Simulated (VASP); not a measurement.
# BN (P6_3mc) in VASP: further runs

BN is run at these levels: PBEsol; tasks: single point, relaxation of cell and atoms.

All numbers are computed with VASP 6.6.1; they aren't measurements. Logs are shortened: lines on timing, memory, paths and dates and some standing lists are left out, and cuts for length are marked.

## 1. The cell of the first run

The structure is hexagonal, space group P6_3mc (No. 186). The conventional cell has a = 2.541 Å, b = 2.541 Å, c = 4.203 Å, α = 90.00°, β = 90.00°, γ = 120.00°. B (site symmetry 3m) has 4 N at 1.56 to 1.57 Å within 2.1 Å. N (site symmetry 3m) has 4 B at 1.56 to 1.57 Å within 2.1 Å.

## 2. Single point, PBEsol

File INCAR:

```
SYSTEM = BN
PREC = Accurate
ENCUT = 600
EDIFF = 1E-6
ISMEAR = 0
SIGMA = 0.02
LREAL = .FALSE.
LASPH = .TRUE.
NELM = 120
ALGO = Normal
ISIF = 2
LWAVE = .FALSE.
LCHARG = .FALSE.
GGA = PS
NBANDS = 16
GGA_COMPAT = .FALSE.
```

File KPOINTS:

```
Automatic mesh
0
G
  12 12 8
  0 0 0
```

File POSCAR:

```
BN
1.0
    2.5405663116      0.0000000000      0.0000000000
   -1.2702831558      2.2001949659      0.0000000000
    0.0000000000      0.0000000000      4.2026536399
B N
2 2
Direct
    0.3333333333      0.6666666667     -0.0002365679
    0.6666666667      0.3333333333      0.4997634321
    0.3333333333      0.6666666667      0.3742365679
    0.6666666667      0.3333333333      0.8742365679
```

Potentials or basis: VASP PAW PBE potentials, release 64 (B, N).

On the command line:

```
> cat potpaw_PBE.64/B/POTCAR potpaw_PBE.64/N/POTCAR > POTCAR
> mpirun -np 1 vasp_std > vasp.out
```

OUTCAR:

```text
SYSTEM = BN
   PREC = Accurate
   ENCUT = 600
   EDIFF = 1E-6
   ISMEAR = 0
   LREAL = .FALSE.
   LASPH = .TRUE.
   NELM = 120
   ISIF = 2
   GGA = PS

 ion  position               nearest neighbor table
   1  0.333  0.667  1.000-   4 1.56   4 1.56   4 1.56   3 1.57
   2  0.667  0.333  0.500-   3 1.56   3 1.56   3 1.56   4 1.57
   3  0.333  0.667  0.374-   2 1.56   2 1.56   2 1.56   1 1.57
   4  0.667  0.333  0.874-   1 1.56   1 1.56   1 1.56   2 1.57

  LATTYP: Found a hexagonal cell.
 ALAT       =     2.5405663116
 C/A-ratio  =     1.6542192269

  Lattice vectors:

 A1 = (   2.5405663116,   0.0000000000,   0.0000000000)
 A2 = (  -1.2702831558,   2.2001949659,   0.0000000000)
 A3 = (   0.0000000000,   0.0000000000,   4.2026536399)

Analysis of symmetry for initial positions (statically):
=====================================================================
 Subroutine PRICEL returns:
 Original cell was already a primitive cell.

 Routine SETGRP: Setting up the symmetry group for a
 hexagonal supercell.

 Subroutine GETGRP returns: Found 12 space group operations
 (whereof  6 operations were pure point group operations)
 out of a pool of 24 trial point group operations.

The static configuration has the point symmetry C_3v.
 The point group associated with its full space group is C_6v.

Analysis of symmetry for dynamics (positions and initial velocities):
=====================================================================
 Subroutine PRICEL returns:
 Original cell was already a primitive cell.

 Routine SETGRP: Setting up the symmetry group for a
 hexagonal supercell.

 Subroutine GETGRP returns: Found 12 space group operations
 (whereof  6 operations were pure point group operations)
 out of a pool of 24 trial point group operations.

The dynamic configuration has the point symmetry C_3v.
 The point group associated with its full space group is C_6v.

 Subroutine INISYM returns: Found 12 space group operations
 (whereof  6 operations are pure point group operations),
 and found     1 'primitive' translations

----------------------------------------------------------------------------------------

                                     Primitive cell

  volume of cell :      23.4917

  direct lattice vectors                    reciprocal lattice vectors
     2.540566312  0.000000000  0.000000000     0.393613028  0.227252588  0.000000000
    -1.270283156  2.200194966  0.000000000     0.000000000  0.454505176  0.000000000
     0.000000000  0.000000000  4.202653640     0.000000000  0.000000000  0.237944900

  length of vectors
     2.540566312  2.540566312  4.202653640     0.454505176  0.454505176  0.237944900

  position of ions in fractional coordinates (direct lattice)
     0.333333333  0.666666667  0.999763432
     0.666666667  0.333333333  0.499763432
     0.333333333  0.666666667  0.374236568
     0.666666667  0.333333333  0.874236568

  ion indices of the primitive-cell ions
   primitive index   ion index
                 1           1
                 2           2
                 3           3
                 4           4

----------------------------------------------------------------------------------------

 KPOINTS: Automatic mesh

Automatic generation of k-mesh.
 Grid dimensions read from file:
 generate k-points for:   12   12    8

 Generating k-lattice:

  Cartesian coordinates                     Fractional coordinates (reciprocal lattice)
     0.032801086  0.018937716  0.000000000     0.083333333 -0.000000000  0.000000000
     0.000000000  0.037875431  0.000000000     0.000000000  0.083333333  0.000000000
     0.000000000  0.000000000  0.029743112     0.000000000  0.000000000  0.125000000

  Length of vectors
     0.037875431  0.037875431  0.029743112

  Shift w.r.t. Gamma in fractional coordinates (k-lattice)
     0.000000000  0.000000000  0.000000000

 Subroutine IBZKPT returns following result:
 ===========================================

 Found     95 irreducible k-points:

 Following reciprocal coordinates:
            Coordinates               Weight
  0.000000  0.000000  0.000000      1.000000
  0.083333  0.000000  0.000000      6.000000
  0.166667 -0.000000  0.000000      6.000000
  0.250000  0.000000  0.000000      6.000000
  0.333333 -0.000000  0.000000      6.000000
  0.416667  0.000000  0.000000      6.000000
[... 16 lines left out ...]
  0.250000  0.000000  0.125000     12.000000
  0.333333 -0.000000  0.125000     12.000000
 [... further k-points ...]
   k-points           NKPTS =     95   k-points in BZ     NKDIM =     95   number of bands    NBANDS=     16
   number of dos      NEDOS =    301   number of ions     NIONS =      4
   total plane-waves  NPLWV =  14400
   dimension x,y,z NGX =    20 NGY =   20 NGZ =   36
   dimension x,y,z NGXF=    40 NGYF=   40 NGZF=   72
   ions per type =               2   2
   NGX,Y,Z   is equivalent  to a cutoff of  13.09, 13.09, 14.24 a.u.
   NGXF,Y,Z  is equivalent  to a cutoff of  26.17, 26.17, 28.48 a.u.
 SYSTEM =  BN
   PREC   = accura    normal or accurate (medium, high low for compatibility)
   ISTART =      0    job   : 0-new  1-cont  2-samecut
   ICHARG =      2    charge: 1-file 2-atom 10-const
   ISPIN  =      1    spin polarized calculation?
   LNONCOLLINEAR =      F non collinear calculations
   LSORBIT =      F    spin-orbit coupling
   LASPH  =      T    aspherical Exc in radial PAW
   ENCUT  =  600.0 eV  44.10 Ry    6.64 a.u.   5.07  5.07  8.39*2*pi/ulx,y,z
   NELM   =    120;   NELMIN=  2; NELMDL= -5     # of ELM steps
   EDIFF  = 0.1E-05   stopping-criterion for ELM
   LREAL  =      F    real-space projection
   EDIFFG = 0.1E-04   stopping-criterion for IOM
   NSW    =      0    number of steps for IOM
   IBRION =     -1    ionic relax: 0-MD 1-quasi-New 2-CG
   NFREE  =      0    steps in history (QN), initial steepest desc. (CG)
   ISIF   =      2    stress and relaxation
   ISYM   =      2    0-nonsym 1-usesym 2-fastsym
   POTIM  = 0.5000    time-step for ionic-motion
   TEBEG  =    0.0;   TEEND  =   0.0 temperature during run
   PSTRESS=    0.0 pullay stress
   NELECT =      16.0000    total number of electrons
   NUPDOWN=      -1.0000    fix difference up-down
   EMIN   =  10.00;   EMAX   =-10.00  energy-range for DOS
   EFERMI =   0.00;   METHOD = LEGACY
   ISMEAR =     0;   SIGMA  =   0.02  broadening in eV -4-tet -1-fermi 0-gaus
   EFERMI_NEDOS =   21; number of points for ismear=-14 and -15
   IALGO  =     38    algorithm
   IMIX   =      4    mixing-type and parameters
     AMIX     =   0.40;   BMIX     =  1.00
     AMIX_MAG =   1.60;   BMIX_MAG =  1.00
  volume/ion in A,a.u.               =       5.87        39.63
  Fermi-wavevector in a.u.,A,eV,Ry     =   1.440378  2.721919 28.227843  2.074688
  Thomas-Fermi vector in A             =   2.559128
   LORBIT       =      0    0 simple, 1 ext, 2 COOP (PROOUT), +10 PAW based schemes
   GGA     = PS    functional components
   LHFCALC =     F    Hartree Fock is set to
   AEXX    =    0.0000 exact exchange contribution
   IVDW    =     0    specifies the selected vdW correction
   LEPSILON=     F    determine dielectric tensor
   LRPA    =     F    only Hartree local field effects (RPA)
 non-spin polarized calculation
 Gauss-broadening in eV      SIGMA  =   0.02
  energy-cutoff  :      600.00
  volume of cell :       23.49
 maximum number of plane-waves:       801
   NGX = 11   NGY = 11   NGZ = 17

 number of electron      16.0000003 magnetization

 Free energy of the ion-electron system (eV)
  ---------------------------------------------------
  ext. energy  EPLUGINS =         0.00000000
  ---------------------------------------------------
  free energy    TOTEN  =       -36.63338121 eV

  energy without entropy =      -36.63338121  energy(sigma->0) =      -36.63338121

 E-fermi :   7.6992     XC(G=0): -13.0350

 val. band max:        7.5949711765   @ k =   0.0000   0.0000   0.0000
 cond. band min:      12.5406566682   @ k =   0.3333   0.3333   0.0000
 fundamental gap:      4.9456854917
 Fermi energy:         7.6991805779

 k-point     1 :       0.0000    0.0000    0.0000
  band No.  band energies     occupation
      1     -12.9047      2.00000
      2      -8.6744      2.00000
      3      -3.4759      2.00000
      4       5.4463      2.00000
      5       5.4463      2.00000
      6       7.3130      2.00000
[... 8 lines left out ...]
     15      19.4891      0.00000
     16      23.7374      0.00000

 k-point     2 :       0.0833    0.0000    0.0000
  band No.  band energies     occupation
      1     -12.7519      2.00000
      2      -8.5566      2.00000
      3      -3.3246      2.00000
      4       4.7460      2.00000
      5       5.1580      2.00000
      6       7.0157      2.00000
[... 8 lines left out ...]
     15      19.9351      0.00000
     16      23.5012      0.00000

 k-point     3 :       0.1667   -0.0000    0.0000
  band No.  band energies     occupation
      1     -12.2984      2.00000
      2      -8.2193      2.00000
      3      -2.8765      2.00000
      4       3.0620      2.00000
      5       4.4829      2.00000
      6       5.5927      2.00000
[... 8 lines left out ...]
     15      21.0938      0.00000
     16      22.8079      0.00000

 k-point     4 :       0.2500    0.0000    0.0000
  band No.  band energies     occupation
      1     -11.5607      2.00000
      2      -7.7250      2.00000
      3      -2.1525      2.00000
      4       1.0674      2.00000
      5       3.7294      2.00000
      6       3.8115      2.00000
[... 8 lines left out ...]
     15      22.5906      0.00000
     16      22.9920      0.00000
[... 324 lines left out ...]
 k-point    22 :       0.1667   -0.0000    0.1250
  band No.  band energies     occupation
      1     -12.2056      2.00000
      2      -8.5474      2.00000
      3      -2.3973      2.00000
      4       3.1443      2.00000
      5       4.5581      2.00000
      6       5.3384      2.00000
[... 8 lines left out ...]
     15      20.9100      0.00000
     16      22.8542      0.00000

 k-point    23 :       0.2500    0.0000    0.1250
  band No.  band energies     occupation
      1     -11.4706      2.00000
      2      -8.0147      2.00000
      3      -1.7582      2.00000
      4       1.1892      2.00000
      5       3.5499      2.00000
      6       3.8087      2.00000
[... 8 lines left out ...]
     15      22.3962      0.00000
     16      23.0780      0.00000

 k-point    24 :       0.3333   -0.0000    0.1250
  band No.  band energies     occupation
      1     -10.4945      2.00000
      2      -7.4605      2.00000
      3      -1.3313      2.00000
      4      -0.1709      2.00000
      5       1.7471      2.00000
      6       3.1782      2.00000
[... 8 lines left out ...]
     15      23.8063      0.00000
     16      23.8165      0.00000

 [... further k-points ...]
[... 5 lines left out ...]
  --------------------------------------------------------------------------------------
  -------------------------------------------------------------------------------------
  Total        0.0784477      0.0784477      0.0679197      0.0000000      0.0000000      0.0000000
  in kB        5.3502700      5.3502700      4.6322368      0.0000000      0.0000000      0.0000000
  external PRESSURE =       5.1109256 kB  Pullay stress =       0.0000000 kB

 VOLUME and BASIS-vectors are now :
 -----------------------------------------------------------------------------
  energy-cutoff  :      600.00
  volume of cell :       23.49
      direct lattice vectors                 reciprocal lattice vectors
     2.540566312  0.000000000  0.000000000     0.393613028  0.227252588  0.000000000
    -1.270283156  2.200194966  0.000000000     0.000000000  0.454505176  0.000000000
     0.000000000  0.000000000  4.202653640     0.000000000  0.000000000  0.237944900

 POSITION                                       TOTAL-FORCE (eV/Angst)
 -----------------------------------------------------------------------------------
     -0.00000      1.46680      4.20166         0.000000      0.000000      0.004127
      1.27028      0.73340      2.10033         0.000000     -0.000000      0.004127
     -0.00000      1.46680      1.57279        -0.000000      0.000000     -0.004127
      1.27028      0.73340      3.67411         0.000000      0.000000     -0.004127
 -----------------------------------------------------------------------------------
    total drift:                               -0.000000     -0.000000     -0.000377

  FREE ENERGIE OF THE ION-ELECTRON SYSTEM (eV)
  ---------------------------------------------------
  free  energy   TOTEN  =       -36.6333812119 eV

  energy  without entropy=      -36.6333812119  energy(sigma->0) =      -36.63338121
```

Wall time 26 s (1 thread of Intel Xeon 8481C, shared host); peak memory 0.16 GiB.

Results:

```
Free energy            : -36.6334 eV
Pressure               : 0.5 GPa
Largest force          : 0.004 eV/Å
Band gap on the k mesh : 4.95 eV (least direct gap 8.23 eV)
```

Forces in eV/Å, atoms in the order of the input:
```
B    0.000  0.000  0.004
B    0.000  0.000  0.004
N    0.000  0.000 -0.004
N    0.000  0.000 -0.004
```

Caveat: the PAW data sets were made with another functional, which shifts forces and pressure a little.

## 3. Relaxation of cell and atoms, PBEsol

This run uses another cell than the first one, of 5.93 Å³/atom.

File INCAR:

```
PREC     = Accurate       # precision mode
ENCUT    = 600            # plane-wave cutoff, eV
EDIFF    = 1E-7           # SCF threshold, eV
ISMEAR   = 0              # smearing method
SIGMA    = 0.02           # smearing width, eV
LREAL    = F              # projectors in reciprocal space
LASPH    = T              # aspherical terms in the spheres
NELM     = 120            # most SCF steps
ALGO     = Normal         # electronic algorithm
ISIF     = 3              # what is computed and relaxed
LWAVE    = F              # write WAVECAR
LCHARG   = F              # write CHGCAR
GGA      = PS             # functional
IBRION   = 2              # ionic algorithm
NSW      = 100            # ionic steps
EDIFFG   = -0.002         # ionic threshold
GGA_COMPAT= F            
NELMIN   = 4
```

File KPOINTS:

```
regular mesh
0
Gamma
  12 12 8
```

File POSCAR:

```
BN
1.0
    2.5500000000      0.0000000000      0.0000000000
   -1.2750000000      2.2083647797      0.0000000000
    0.0000000000      0.0000000000      4.2100000000
B N
2 2
Direct
    0.3333333333      0.6666666667      0.0000000000
    0.6666666667      0.3333333333      0.5000000000
    0.3333333333      0.6666666667      0.3740000000
    0.6666666667      0.3333333333      0.8740000000
```

Potentials or basis: VASP PAW PBE potentials, release 64 (B, N).

On the command line:

```
> cat potpaw_PBE.64/B/POTCAR potpaw_PBE.64/N/POTCAR > POTCAR
> mpirun -np 1 vasp_std > vasp.out
```

Run time: 66 s. Hardware: 1 thread of Intel Xeon 8481C, shared host; peak memory 0.16 GiB.

It converged, with:

```yaml
Free_energy: -36.6341 eV
Relaxed_volume: 5.88 Å³/atom
Relaxed_cell: a = 2.542 Å, b = 2.542 Å, c = 4.204 Å, α = 90.00°, β = 90.00°, γ = 120.00°
Space_group_after_relaxing_to_0.1_Å: P6_3mc (No. 186)
Energy_gained_by_relaxing: 0.5 meV/atom
Ionic_steps: 5
Pressure_after_relaxing: 0.0 GPa
Band_gap_on_the_k_mesh: 4.95 eV (least direct gap 8.22 eV)
```

Step by step:
```tsv
step	energy change (eV)	largest force (eV/Å)	pressure (GPa)	volume (Å³)
1	0.0000	0.0531	-3.01	23.71
2	0.0003	0.0871	3.31	23.33
3	-0.0020	0.0134	-0.02	23.52
4	-0.0020	0.0126	0.04	23.52
5	-0.0020	0.0008	0.01	23.52
```

Final structure:
```yaml
crystal:
  lattice:
    - [2.54173, 0.00000, 0.00000]
    - [-1.27087, 2.20121, 0.00000]
    - [0.00000, 0.00000, 4.20406]
  atoms:
    - { symbol: B, position: [0.33333, 0.66667, 0.99978] }
    - { symbol: B, position: [0.66667, 0.33333, 0.49978] }
    - { symbol: N, position: [0.33333, 0.66667, 0.37422] }
    - { symbol: N, position: [0.66667, 0.33333, 0.87422] }
```

Levels at points of the mesh, in eV from the valence-band top:
```tsv
k point	band 5	band 6	band 7	band 8	band 9	band 10	band 11	band 12
(0.00, 0.00, 0.00)	-2.15	-0.28	0.00	0.00	8.32	8.32	8.57	9.53
(0.50, 0.00, 0.00)	-6.99	-5.05	-4.51	-2.13	6.57	7.82	10.54	11.42
(0.00, 0.00, 0.50)	-1.19	-1.19	-1.19	-1.19	9.47	9.47	9.89	9.89
(0.50, 0.00, 0.50)	-3.81	-3.81	-3.61	-3.61	6.46	6.46	9.97	9.97
```

Caveat: the PAW data sets were made with another functional, which shifts forces and pressure a little.

## 4. Single point, PBEsol

File INCAR:

```
SYSTEM = BN
ALGO = Normal
EDIFF = 1E-6
ENCUT = 600
GGA = PS
GGA_COMPAT = .False.
ISIF = 2
ISMEAR = 0
LASPH = .True.
LCHARG = .False.
LREAL = .False.
LWAVE = .False.
NBANDS = 16
NELM = 120
PREC = Accurate
SIGMA = 0.01
```

File KPOINTS:

```
k-points
0
Gamma
  12 12 8
  0 0 0
```

File POSCAR:

```
BN
1.0
    2.5405663116      0.0000000000      0.0000000000
   -1.2702831558      2.2001949659      0.0000000000
    0.0000000000      0.0000000000      4.2026536399
B N
2 2
Direct
    0.3333333333      0.6666666667     -0.0002365679
    0.6666666667      0.3333333333      0.4997634321
    0.3333333333      0.6666666667      0.3742365679
    0.6666666667      0.3333333333      0.8742365679
```

On the command line:

```
> cat potpaw_PBE.64/B/POTCAR potpaw_PBE.64/N/POTCAR > POTCAR
> mpirun -np 1 vasp_std > vasp.out
```

Wall time 31 s (1 thread of Intel Xeon 8481C, shared host); peak memory 0.16 GiB.

It converged, with:

```
Free energy            : -36.6334 eV
Pressure               : 0.5 GPa
Largest force          : 0.004 eV/Å
Band gap on the k mesh : 4.95 eV (least direct gap 8.23 eV)
```

Forces on the atoms (eV/Å):
```
B    0.000  0.000  0.004
B    0.000  0.000  0.004
N    0.000  0.000 -0.004
N    0.000  0.000 -0.004
```

Levels at points of the mesh, in eV from the valence-band top:
```tsv
k point	band 5	band 6	band 7	band 8	band 9	band 10	band 11	band 12
(0.00, 0.00, 0.00)	-2.15	-0.28	0.00	0.00	8.33	8.33	8.57	9.55
(0.50, 0.00, 0.00)	-6.99	-5.05	-4.51	-2.14	6.58	7.82	10.55	11.44
(0.00, 0.00, 0.50)	-1.19	-1.19	-1.19	-1.19	9.48	9.48	9.89	9.89
(0.50, 0.00, 0.50)	-3.82	-3.82	-3.62	-3.62	6.46	6.46	9.97	9.97
```

Caveat: the PAW data sets were made with another functional, which shifts forces and pressure a little.

## 5. Overview

```tsv
task	cell	smearing	gap on the mesh (eV)	pressure (GPa)
single point	a = 2.541, b = 2.541, c = 4.203 Å, angles 90.0, 90.0, 120.0°, 4 atoms, atomic positions A	gaussian 0.02 eV	4.95	0.5
relaxation of cell and atoms	relaxed from a = 2.550, b = 2.550, c = 4.210 Å, angles 90.0, 90.0, 120.0°, 4 atoms, atomic positions B	gaussian 0.02 eV	4.95	0.0
single point	a = 2.541, b = 2.541, c = 4.203 Å, angles 90.0, 90.0, 120.0°, 4 atoms, atomic positions A	gaussian 0.01 eV	4.95	0.5
```

Alike in all rows: level PBEsol; potentials or basis VASP PAW PBE potentials, release 64 (B, N); no spin polarisation; k mesh 12 × 12 × 8; cutoff (eV) 600.

Caveats: the PAW data sets were made with another functional, which shifts forces and pressure a little.

Total energies depend on the potentials used, so only differences within one code and one set of settings carry meaning.
